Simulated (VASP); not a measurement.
A run of VASP 6.6.1 is set up as follows.

Contents of POSCAR:

```
Ni
1.0
    2.2921012418      0.0000000000      0.0000000000
    0.0000000000      2.2921012418      0.0000000000
    0.0000000000      0.0000000000      2.2921012418
Ni
1
Direct
    0.0000000000      0.0000000000      0.0000000000
```

Contents of INCAR.step1:

```
SYSTEM = Ni
PREC = Accurate ; ENCUT = 660
ISMEAR = -1 ; SIGMA = 0.1
LREAL = .False. ; LASPH = .True.
NELM = 120 ; NBANDS = 11
GGA = PE ; ALGO = Normal
EDIFF = 1E-5 ; LWAVE = .True.
LCHARG = .False. ; GGA_COMPAT = .False.
```

The input INCAR.step2:

```
SYSTEM = Ni
PREC = Accurate ; ENCUT = 660
EDIFF = 1E-6 ; ISMEAR = -1
SIGMA = 0.1 ; LREAL = .False.
LASPH = .True. ; NELM = 120
ALGO = Normal ; ISIF = 2
LWAVE = .False. ; LCHARG = .False.
METAGGA = R2SCAN ; LMIXTAU = .True.
NBANDS = 11 ; ISTART = 1
GGA_COMPAT = .False.
```

KPOINTS

```
regular mesh
0
Gamma
  7 7 7
  0 0 0
```

Potentials or basis: VASP PAW PBE potentials, release 64 (Ni).

Run with:

```bash
$ cat potpaw_PBE.64/Ni/POTCAR > POTCAR
$ cp INCAR.step1 INCAR
$ mpirun -np 1 vasp_std > vasp.out
$ cp INCAR.step2 INCAR
$ mpirun -np 1 vasp_std > vasp.out
```

(1) Estimate the band gap on the k mesh.

(2) What does it give for the pressure?

## Answers

(1) zero (band 5 reaches 8.46 eV, above the bottom of band 6 at 7.26 eV).

(2) -0.2 GPa.

Caveat: the k points lie up to 0.39 Å⁻¹ apart; the PAW data sets were made with another functional, which shifts forces and pressure a little; the run has no spin polarisation.

Run time: the r2SCAN single point behind this took 32 s of wall time on one MPI rank of Intel Xeon 8259CL. The host was shared, so the time is rough.
